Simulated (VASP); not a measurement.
# YMn2 (Fd-3m) in VASP: single point with PBEsol

Aim: the single point of YMn2 with PBEsol.

Everything below comes from runs of VASP 6.6.1. Logs are shortened: lines on timing, memory, paths and dates and some standing lists are left out, and cuts for length are marked.

## Step 1: The cell of the first run

The structure is cubic, space group Fd-3m (No. 227). Conventional cell: a = 7.660 Å, b = 7.660 Å, c = 7.660 Å, α = 90.00°, β = 90.00°, γ = 90.00°. Y (site symmetry -43m) has 12 Mn at 3.18 Å and 4 Y at 3.32 Å within 4.2 Å. Within 3.6 Å of Mn (site symmetry -3m) lie 6 Mn at 2.71 Å and 6 Y at 3.18 Å.

## Step 2: Single point, PBEsol, collinear spin, ferromagnetic start

Input file INCAR:

```
SYSTEM = YMn2
  PREC = Accurate
  ENCUT = 520
  EDIFF = 1E-6
  ISMEAR = 0
  SIGMA = 0.1
  LREAL = .FALSE.
  LASPH = .TRUE.
  NELM = 150
  ALGO = Normal
  ISIF = 2
  LWAVE = .FALSE.
  LCHARG = .TRUE.
  ISPIN = 2
  MAGMOM = 0 0 0.3 0.3 0.3 0.3
  LORBIT = 11
  LMAXMIX = 4
  GGA = PS
  LELF = .TRUE.
  LVHAR = .TRUE.
  NBANDS = 50
```

Input file KPOINTS:

```
Automatic mesh
0
G
  8 8 8
  0 0 0
```

Input file POSCAR:

```
YMn2
1.0
    0.0000000000      3.8300000000      3.8300000000
    3.8300000000      0.0000000000      3.8300000000
    3.8300000000      3.8300000000      0.0000000000
Y Mn
2 4
Direct
    0.5000000000      0.5000000000      0.5000000000
    0.7500000000      0.7500000000      0.7500000000
    0.1250000000      0.1250000000      0.1250000000
    0.6250000000      0.1250000000      0.1250000000
    0.1250000000      0.1250000000      0.6250000000
    0.1250000000      0.6250000000      0.1250000000
```

Potentials or basis: VASP PAW PBE potentials, release 64 (Y_sv, Mn_pv).

Command:

```console
cat potpaw_PBE.64/Y_sv/POTCAR potpaw_PBE.64/Mn_pv/POTCAR > POTCAR
mpirun -np 1 vasp_std > vasp.out
```

OUTCAR:

```text
SYSTEM = YMn2
   PREC = Accurate
   ENCUT = 520
   EDIFF = 1E-6
   ISMEAR = 0
   LREAL = .FALSE.
   LASPH = .TRUE.
   NELM = 150
   ISIF = 2
   ISPIN = 2
   LORBIT = 11
   GGA = PS

 ion  position               nearest neighbor table
   1  0.500  0.500  0.500-   6 3.18   4 3.18   5 3.18   5 3.18   3 3.18   4 3.18   6 3.18   3 3.18
                             3 3.18   4 3.18   5 3.18   6 3.18   2 3.32   2 3.32   2 3.32   2 3.32
   2  0.750  0.750  0.750-   4 3.18   6 3.18   6 3.18   3 3.18   5 3.18   5 3.18   4 3.18   4 3.18
                             5 3.18   3 3.18   6 3.18   3 3.18   1 3.32   1 3.32   1 3.32   1 3.32
   3  0.125  0.125  0.125-   4 2.71   5 2.71   6 2.71   5 2.71   6 2.71   4 2.71   1 3.18   2 3.18
                             1 3.18   2 3.18   1 3.18   2 3.18
   4  0.625  0.125  0.125-   3 2.71   5 2.71   6 2.71   3 2.71   5 2.71   6 2.71   2 3.18   1 3.18
                             2 3.18   1 3.18   1 3.18   2 3.18
   5  0.125  0.125  0.625-   3 2.71   3 2.71   4 2.71   6 2.71   6 2.71   4 2.71   1 3.18   2 3.18
                             1 3.18   2 3.18   1 3.18   2 3.18
   6  0.125  0.625  0.125-   3 2.71   5 2.71   3 2.71   4 2.71   5 2.71   4 2.71   1 3.18   2 3.18
                             2 3.18   1 3.18   1 3.18   2 3.18

  LATTYP: Found a face centered cubic cell.
 ALAT       =     7.6600000000

  Lattice vectors:

 A1 = (   0.0000000000,   3.8300000000,   3.8300000000)
 A2 = (   3.8300000000,   0.0000000000,   3.8300000000)
 A3 = (   3.8300000000,   3.8300000000,   0.0000000000)

Analysis of symmetry for initial positions (statically):
=====================================================================
 Subroutine PRICEL returns:
 Original cell was already a primitive cell.

 Routine SETGRP: Setting up the symmetry group for a
 face centered cubic supercell.

 Subroutine GETGRP returns: Found 48 space group operations
 (whereof 24 operations were pure point group operations)
 out of a pool of 48 trial point group operations.

The static configuration has the point symmetry T_d .
 The point group associated with its full space group is O_h .

Analysis of symmetry for dynamics (positions and initial velocities):
=====================================================================
 Subroutine PRICEL returns:
 Original cell was already a primitive cell.

 Routine SETGRP: Setting up the symmetry group for a
 face centered cubic supercell.

 Subroutine GETGRP returns: Found 48 space group operations
 (whereof 24 operations were pure point group operations)
 out of a pool of 48 trial point group operations.

The dynamic configuration has the point symmetry T_d .
 The point group associated with its full space group is O_h .

Analysis of structural, dynamic, and magnetic symmetry:
=====================================================================
 Subroutine PRICEL returns:
 Original cell was already a primitive cell.

 Routine SETGRP: Setting up the symmetry group for a
 face centered cubic supercell.

 Subroutine GETGRP returns: Found 48 space group operations
 (whereof 24 operations were pure point group operations)
 out of a pool of 48 trial point group operations.

The overall configuration has the point symmetry T_d .
 The point group associated with its full space group is O_h .

 Subroutine INISYM returns: Found 48 space group operations
 (whereof 24 operations are pure point group operations),
 and found     1 'primitive' translations

----------------------------------------------------------------------------------------

                                     Primitive cell

  volume of cell :     112.3638

  direct lattice vectors                    reciprocal lattice vectors
     0.000000000  3.830000000  3.830000000    -0.130548303  0.130548303  0.130548303
     3.830000000  0.000000000  3.830000000     0.130548303 -0.130548303  0.130548303
     3.830000000  3.830000000  0.000000000     0.130548303  0.130548303 -0.130548303

  length of vectors
     5.416437944  5.416437944  5.416437944     0.226116293  0.226116293  0.226116293

  position of ions in fractional coordinates (direct lattice)
     0.500000000  0.500000000  0.500000000
     0.750000000  0.750000000  0.750000000
     0.125000000  0.125000000  0.125000000
     0.625000000  0.125000000  0.125000000
     0.125000000  0.125000000  0.625000000
     0.125000000  0.625000000  0.125000000

  ion indices of the primitive-cell ions
   primitive index   ion index
                 1           1
                 2           2
                 3           3
                 4           4
                 5           5
                 6           6

----------------------------------------------------------------------------------------

 KPOINTS: Automatic mesh

Automatic generation of k-mesh.
 Grid dimensions read from file:
 generate k-points for:    8    8    8

 Generating k-lattice:

  Cartesian coordinates                     Fractional coordinates (reciprocal lattice)
    -0.016318538  0.016318538  0.016318538     0.125000000  0.000000000  0.000000000
     0.016318538 -0.016318538  0.016318538     0.000000000  0.125000000  0.000000000
     0.016318538  0.016318538 -0.016318538     0.000000000  0.000000000  0.125000000

  Length of vectors
     0.028264537  0.028264537  0.028264537

  Shift w.r.t. Gamma in fractional coordinates (k-lattice)
     0.000000000  0.000000000  0.000000000

 Subroutine IBZKPT returns following result:
 ===========================================

 Found     29 irreducible k-points:

 Following reciprocal coordinates:
            Coordinates               Weight
  0.000000  0.000000  0.000000      1.000000
  0.125000  0.000000  0.000000      8.000000
  0.250000  0.000000  0.000000      8.000000
  0.375000  0.000000  0.000000      8.000000
  0.500000  0.000000  0.000000      4.000000
  0.125000  0.125000  0.000000      6.000000
[... 16 lines left out ...]
  0.500000  0.250000  0.125000     48.000000
 -0.375000  0.250000  0.125000     24.000000
 [... further k-points ...]
   k-points           NKPTS =     29   k-points in BZ     NKDIM =     29   number of bands    NBANDS=     50
   number of dos      NEDOS =    301   number of ions     NIONS =      6
   total plane-waves  NPLWV =  64000
   dimension x,y,z NGX =    40 NGY =   40 NGZ =   40
   dimension x,y,z NGXF=    80 NGYF=   80 NGZF=   80
   ions per type =               2   4
   NGX,Y,Z   is equivalent  to a cutoff of  12.28, 12.28, 12.28 a.u.
   NGXF,Y,Z  is equivalent  to a cutoff of  24.55, 24.55, 24.55 a.u.
 SYSTEM =  YMn2
   PREC   = accura    normal or accurate (medium, high low for compatibility)
   ISTART =      0    job   : 0-new  1-cont  2-samecut
   ICHARG =      2    charge: 1-file 2-atom 10-const
   ISPIN  =      2    spin polarized calculation?
   LNONCOLLINEAR =      F non collinear calculations
   LSORBIT =      F    spin-orbit coupling
   LASPH  =      T    aspherical Exc in radial PAW
   ENCUT  =  520.0 eV  38.22 Ry    6.18 a.u.  10.07 10.07 10.07*2*pi/ulx,y,z
   NELM   =    150;   NELMIN=  2; NELMDL= -5     # of ELM steps
   EDIFF  = 0.1E-05   stopping-criterion for ELM
   LREAL  =      F    real-space projection
   EDIFFG = 0.1E-04   stopping-criterion for IOM
   NSW    =      0    number of steps for IOM
   IBRION =     -1    ionic relax: 0-MD 1-quasi-New 2-CG
   NFREE  =      0    steps in history (QN), initial steepest desc. (CG)
   ISIF   =      2    stress and relaxation
   ISYM   =      2    0-nonsym 1-usesym 2-fastsym
   POTIM  = 0.5000    time-step for ionic-motion
   TEBEG  =    0.0;   TEEND  =   0.0 temperature during run
   PSTRESS=    0.0 pullay stress
   NELECT =      74.0000    total number of electrons
   NUPDOWN=      -1.0000    fix difference up-down
   EMIN   =  10.00;   EMAX   =-10.00  energy-range for DOS
   EFERMI =   0.00;   METHOD = LEGACY
   ISMEAR =     0;   SIGMA  =   0.10  broadening in eV -4-tet -1-fermi 0-gaus
   EFERMI_NEDOS =   21; number of points for ismear=-14 and -15
   IALGO  =     38    algorithm
   IMIX   =      4    mixing-type and parameters
     AMIX     =   0.40;   BMIX     =  1.00
     AMIX_MAG =   1.60;   BMIX_MAG =  1.00
  volume/ion in A,a.u.               =      18.73       126.38
  Fermi-wavevector in a.u.,A,eV,Ry     =   1.424328  2.691589 27.602273  2.028710
  Thomas-Fermi vector in A             =   2.544831
   LORBIT       =     11    0 simple, 1 ext, 2 COOP (PROOUT), +10 PAW based schemes
   GGA     = PS    functional components
   LHFCALC =     F    Hartree Fock is set to
   AEXX    =    0.0000 exact exchange contribution
   IVDW    =     0    specifies the selected vdW correction
   LEPSILON=     F    determine dielectric tensor
   LRPA    =     F    only Hartree local field effects (RPA)
 spin polarized calculation
 Gauss-broadening in eV      SIGMA  =   0.10
  energy-cutoff  :      520.00
  volume of cell :      112.36
 maximum number of plane-waves:      3044
   NGX = 21   NGY = 21   NGZ = 21

 number of electron      74.0000068 magnetization      -0.0023779

 number of electron      74.0000068 magnetization       0.0040001

 Free energy of the ion-electron system (eV)
  ---------------------------------------------------
  ext. energy  EPLUGINS =         0.00000000
  ---------------------------------------------------
  free energy    TOTEN  =       -49.83563862 eV

  energy without entropy =      -49.77550583  energy(sigma->0) =      -49.80557223

 E-fermi :   5.1195     XC(G=0): -11.4264

 val. band max:        5.1109901726   @ k =  -0.2500   0.5000   0.2500
 cond. band min:       5.1226913704   @ k =   0.2500   0.2500   0.0000
 fundamental gap:      0.0117011978
 Fermi energy:         5.1195210951

 spin component 1

 k-point     1 :       0.0000    0.0000    0.0000
  band No.  band energies     occupation
      1     -42.7598      1.00000
      2     -42.5742      1.00000
      3     -42.5742      1.00000
      4     -42.5742      1.00000
      5     -42.4652      1.00000
      6     -42.4652      1.00000
[... 41 lines left out ...]
     48       7.5255      0.00000
     49       7.5255      0.00000
[... 1194 lines left out ...]
     48       7.3440      0.00000
     49       8.1286      0.00000

 [... further k-points ...]

 spin component 2

 k-point     1 :       0.0000    0.0000    0.0000
  band No.  band energies     occupation
      1     -42.7589      1.00000
      2     -42.5731      1.00000
      3     -42.5731      1.00000
      4     -42.5731      1.00000
      5     -42.4639      1.00000
      6     -42.4639      1.00000
[... 41 lines left out ...]
     48       7.5258      0.00000
     49       7.5258      0.00000
[... 1194 lines left out ...]
     48       7.3443      0.00000
     49       8.1288      0.00000

 [... further k-points ...]

 [bands above 49 left out]

------------------------ aborting loop because EDIFF is reached ----------------------------------------

  FORCE on cell =-STRESS in cart. coord.  units (eV):
  Direction    XX          YY          ZZ          XY          YZ          ZX
  --------------------------------------------------------------------------------------
  -------------------------------------------------------------------------------------
  Total      -15.1620533    -15.1620533    -15.1620533      0.0000000      0.0000000      0.0000000
  in kB     -216.1933262   -216.1933262   -216.1933262      0.0000000      0.0000000      0.0000000
  external PRESSURE =    -216.1933262 kB  Pullay stress =       0.0000000 kB

 VOLUME and BASIS-vectors are now :
 -----------------------------------------------------------------------------
  energy-cutoff  :      520.00
  volume of cell :      112.36
      direct lattice vectors                 reciprocal lattice vectors
     0.000000000  3.830000000  3.830000000    -0.130548303  0.130548303  0.130548303
     3.830000000  0.000000000  3.830000000     0.130548303 -0.130548303  0.130548303
     3.830000000  3.830000000  0.000000000     0.130548303  0.130548303 -0.130548303

 POSITION                                       TOTAL-FORCE (eV/Angst)
 -----------------------------------------------------------------------------------
      3.83000      3.83000      3.83000         0.000000     -0.000000     -0.000000
      5.74500      5.74500      5.74500         0.000000      0.000000      0.000000
      0.95750      0.95750      0.95750        -0.000000     -0.000000     -0.000000
      0.95750      2.87250      2.87250        -0.000000     -0.000000     -0.000000
      2.87250      2.87250      0.95750        -0.000000     -0.000000     -0.000000
      2.87250      0.95750      2.87250        -0.000000     -0.000000      0.000000
 -----------------------------------------------------------------------------------
    total drift:                                0.000000     -0.000000      0.000000

  FREE ENERGIE OF THE ION-ELECTRON SYSTEM (eV)
  ---------------------------------------------------
  free  energy   TOTEN  =       -49.8356386186 eV

  energy  without entropy=      -49.7755058320  energy(sigma->0) =      -49.80557223

 total charge

# of ion       s       p       d       f       tot
--------------------------------------------------
    1        2.246   6.374   0.981   0.027   9.628
    2        2.246   6.374   0.981   0.027   9.628
    3        0.357   6.219   4.984   0.000  11.559
    4        0.357   6.219   4.984   0.000  11.559
    5        0.357   6.219   4.984   0.000  11.559
    6        0.357   6.219   4.984   0.000  11.559
--------------------------------------------------
tot          5.920  37.622  21.897   0.054  65.493

 magnetization (x)

# of ion       s       p       d       f       tot
--------------------------------------------------
    1       -0.000  -0.000  -0.000   0.000  -0.000
    2       -0.000  -0.000  -0.000   0.000  -0.000
    3        0.000  -0.000   0.002   0.000   0.002
    4        0.000  -0.000   0.002   0.000   0.002
    5        0.000  -0.000   0.002   0.000   0.002
    6        0.000  -0.000   0.002   0.000   0.002
--------------------------------------------------
tot         -0.000  -0.000   0.006   0.000   0.006
```

It took 6.8 min on 1 thread of Intel Xeon Platinum 8488C (Sapphire Rapids), shared host; peak memory 0.45 GiB.

Results:

| Property | Result |
| --- | --- |
| Free energy | -49.8356 eV |
| Pressure | -21.6 GPa |
| Band gap on the k mesh | zero (filled and empty bands overlap) |
| Net moment | 0.00 μB per cell |
| Valence electrons inside the program's atomic spheres | Y 9.63; Mn 11.56 |

Caveat: the cell stands under tension; the PAW data sets were made with another functional, which shifts forces and pressure a little.
